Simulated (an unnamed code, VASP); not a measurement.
## Two plane-wave programs on N

```
N
1.0
    15.00000    0.00000    0.00000
     0.00000   15.50000    0.00000
     0.00000    0.00000   16.00000
N
2
Cartesian
  7.5270 7.7352 7.4677
  7.4730 7.7648 8.5323
```

Alike in both runs: task relaxation of the atoms; functional PBEsol; k mesh 1 × 1 × 1; occupations gaussian, width 0.005 eV; no spin polarisation.

```csv
,VASP,unnamed code
version,VASP 6.6.1,unnamed code
potentials or method,"VASP PAW PBE potentials, release 64 (N)","scalar-relativistic, plane waves, PAW"
plane-wave cutoff (eV),520,420
valence electrons in the cell,10,10
```

```tsv
	VASP	unnamed code	unnamed code less VASP
gap on the k mesh at the Fermi level, each at its own relaxed structure (eV)	8.05	8.23	+0.186
```

VASP's potentials were made for PBE, not for PBEsol.

Noted on VASP's run: the standard files for N, O and F lose accuracy on very short bonds.
